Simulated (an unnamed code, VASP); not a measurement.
This is a calculation of GdO for VASP 6.6.1.

Contents of INCAR:

```
SYSTEM = GdO
ALGO     = All            ! electronic algorithm
EDIFF    = 1E-6           ! SCF threshold, eV
ENCUT    = 800            ! plane-wave cutoff, eV
GGA      = PE             ! functional
GGA_COMPAT= .FALSE.      
ISEARCH  = 1            
ISIF     = 2              ! what is computed and relaxed
ISMEAR   = -1             ! smearing method
KPAR     = 4            
LASPH    = .TRUE.         ! aspherical terms in the spheres
LCHARG   = .FALSE.        ! write CHGCAR
LMAXMIX  = 6              ! l up to which the mixer works
LREAL    = .FALSE.        ! projectors in reciprocal space
LWAVE    = .FALSE.        ! write WAVECAR
NBANDS   = 19             ! bands
NELM     = 300            ! most SCF steps
PREC     = Accurate       ! precision mode
SIGMA    = 0.05           ! smearing width, eV
```

KPOINTS

```
k-points
0
G
  9 9 9
  0 0 0
```

Contents of POSCAR:

```
GdO
1.0
    0.0000000000      2.7000000000      2.7000000000
    2.7000000000      0.0000000000      2.7000000000
    2.7000000000      2.7000000000      0.0000000000
Gd O
1 1
Direct
    0.0000000000      0.0000000000      0.0000000000
    0.7500000000      0.7500000000      0.7500000000
```

Potentials or basis: VASP PAW PBE potentials, release 64 (Gd, O).

Run with:

```sh
$ cat potpaw_PBE.64/Gd/POTCAR potpaw_PBE.64/O/POTCAR > POTCAR
$ mpirun -np 4 vasp_std > vasp.out
```

Question: Translate it to the unnamed code. Potentials there: unnamed-code PAW.

Answer: As run (the cutoff follows the program's own potentials):

File input.yaml:

```yaml
crystal:
  lattice:
    - [0.0, 2.7, 2.7]
    - [2.7, 0.0, 2.7]
    - [2.7, 2.7, 0.0]
  atoms:
    - { symbol: Gd, position: [0.0, 0.0, 0.0] }
    - { symbol: O, position: [0.75, 0.75, 0.75] }
hamiltonian:
  xc: pbe
  pseudopotentials: { kind: paw }
kpoints:
  mp_grid: { grid: [9, 9, 9] }
scf:
  occupations: { method: fermi_dirac, width: 0.05 }
output:
  forces: true
  stress: true
  eigenvalues: true
```

Potentials or basis: unnamed-code PAW.

The run is started by

```bash
$ dft run input.yaml --threads 2 --pin off --max-ram 5632MiB --backend cpu --events-out ev --progress --plain --runs-dir out
```

Both were run:

|  | VASP | unnamed code | unnamed code less VASP |
| --- | --- | --- | --- |
| gap on the k mesh at the Fermi level (eV) | none | none | - |
| pressure (GPa) | -4.4 | -4.5 | -0.11 |

A gap of «none» marks a metal or a gap that the smearing closes. The functional is the same, so the differences come from potentials, cutoffs and numerics.

Neither program's run includes spin-orbit coupling.

Cost of the runs:

|  | VASP | unnamed code |
| --- | --- | --- |
| wall time | not given | 0.74 s |
| run on | 4 cores (one MPI rank each) | 2 threads |
| processor | Intel Xeon Platinum 8259CL (Skylake/Cascade Lake) | AMD EPYC 9R45 (Zen 5) |
| launch command | `mpirun -np 4 vasp_std > vasp.out` | `dft run input.yaml --threads 2 --pin off --max-ram 5632MiB --backend cpu --events-out ev --progress --plain --runs-dir out` |

Each time is that of a single run on a host shared with other jobs, which can slow it. A time includes anything else that the run computed. The unnamed code was a development build.
